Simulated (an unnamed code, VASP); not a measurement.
**One calculation of K2Ca3Cl, two programs**

```
K Ca Cl
1.0
     4.60334    0.00000    0.00000
    -2.30167    3.98661    0.00000
     0.00000    0.00000    8.08342
K Ca Cl
2 3 1
Direct
  0.66667 0.33333 0.18576
  0.33333 0.66667 0.81424
  0.66667 0.33333 0.85048
  0.33333 0.66667 0.14952
  0.00000 0.00000 0.00000
  0.00000 0.00000 0.50000
```

Change from the starting cell: species swapped into the Ca2H3Br type (P-3m1, No. 164).

Alike in both runs: task relaxation of cell and atoms; functional PBE; k mesh 6 × 6 × 2; occupations gaussian, width 0.1 eV; no spin polarisation.

|  | VASP | unnamed code |
| --- | --- | --- |
| version | VASP 6.6.1 | unnamed code |
| potentials or method | VASP PAW PBE potentials, release 64 (K_sv, Ca_sv, Cl) | scalar-relativistic, plane waves, PAW |
| plane-wave cutoff (eV) | 600 | 420 |
| valence electrons in the cell | 55 | 55 |

|  | VASP | unnamed code | unnamed code less VASP |
| --- | --- | --- | --- |
| gap on the k mesh at the Fermi level, each at its own relaxed structure (eV) | none | none | - |
| relaxed volume (Å³/atom) | 49.47 | 50.69 | +1.214 |
| relaxed length of the cell vector where the two differ most in proportion (Å) | 9.587 | 9.795 | +0.2075 |

A gap of «none» marks a metal or a gap that the smearing closes.

The k mesh is coarse, so the values compare programs but aren't converged. Noted on VASP's run: the volume moved by over 15 %.

Time and hardware:

|  | VASP | unnamed code |
| --- | --- | --- |
| wall time | not given | 165 s |
| run on | 1 core | 1 thread |
| processor | Intel Xeon 6975P-C (Granite Rapids) | Arm Neoverse N1 |
| launch command | `mpirun -np 1 vasp_std > vasp.out` | `dft run input.yaml --threads 1 --pin off --max-ram 2560MiB --backend cpu --events-out ev --progress --plain --runs-dir out` |

Each run was timed once on a shared host, so it is rough. The unnamed code's time covers its whole relaxation, of 14 steps. The unnamed code was a development build. These times show the scale of the cost.
